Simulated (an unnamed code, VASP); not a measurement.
## One calculation of SnSeO, two programs

Contents of INCAR:

```
  ALGO = Normal
  DIPOL = 0.5 0.5 0.303
  EDIFF = 1E-6
  ENCUT = 520
  GGA = PE
  GGA_COMPAT = F
  IDIPOL = 3
  ISIF = 2
  ISMEAR = -1
  IVDW = 12
  LASPH = T
  LCHARG = T
  LDIPOL = T
  LELF = T
  LREAL = F
  LVACPOTAV = T
  LVHAR = T
  LWAVE = F
  NBANDS = 20
  NELM = 120
  NELMDL = -8
  PREC = Accurate
  SIGMA = 0.02
```

File KPOINTS:

```
k-points
0
Gamma
  6 6 1
```

POSCAR

```
SnSeO
1.0
    3.4132070511      0.0000000000      0.0000000000
   -1.7066035255      2.9559240146      0.0000000000
    0.0000000000      0.0000000000     29.7091691608
Sn O Se
1 1 1
Direct
    0.3333333333      0.6666666667      0.3123265743
    0.6666666667      0.3333333333      0.3466445678
    0.6666666667      0.3333333333      0.2498391937
```

Input for the unnamed code:

```yaml
crystal:
  lattice:
    - [3.4132070511, 0.0, 0.0]
    - [-1.7066035255, 2.9559240146, 0.0]
    - [0.0, 0.0, 29.7091691608]
  atoms:
    - { symbol: Sn, position: [0.3333333333, 0.6666666667, 0.3123265743] }
    - { symbol: O, position: [0.6666666667, 0.3333333333, 0.3466445678] }
    - { symbol: Se, position: [0.6666666667, 0.3333333333, 0.2498391937] }
  periodic: [true, true, false]
kpoints:
  mp_grid: { grid: [6, 6, 1] }
hamiltonian:
  xc: pbe
  dispersion: d3bj
scf:
  occupations: { method: fermi_dirac, width: 0.02 }
  n_extra_bands: 4
output:
  forces: true
  stress: true
  eigenvalues: true
```

Alike in both runs: task single point; functional PBE; dispersion D3(BJ); k mesh 6 × 6 × 1; occupations fermi-dirac, width 0.02 eV; no spin polarisation.

|  | VASP | unnamed code |
| --- | --- | --- |
| version | VASP 6.6.1 | unnamed code |
| potentials or method | VASP PAW PBE potentials, release 64 (Sn_d, O, Se) | plane waves |
| plane-wave cutoff (eV) | 520 | 420 |
| valence electrons in the cell | 26 | 36 |

|  | VASP | unnamed code | unnamed code less VASP |
| --- | --- | --- | --- |
| rms of the force components (eV/Å) | 0.211 | 0.195 | -0.0155 |

Atom by atom the forces differ by 0.016 eV/Å (rms over components). VASP's potentials hold 26 valence electrons a cell and the unnamed code's 36, so a difference there can come from the potentials and not from the codes.

Run times:

|  | unnamed code | VASP |
| --- | --- | --- |
| wall time | 1.8 s | not given |
| run on | 4 threads | 1 core |
| processor | Arm Neoverse V2 | Intel Xeon 6975P-C (Granite Rapids) |
| launch command | `dft run input.yaml --threads 4 --pin off --max-ram 4608MiB --backend cpu --events-out ev --progress --plain --runs-dir out` | `mpirun -np 1 vasp_std > vasp.out` |

Each time is that of a single run on a shared host, so it is rough. A run may also have computed things that aren't shown. The unnamed code was a development build. These times show the scale of the cost.
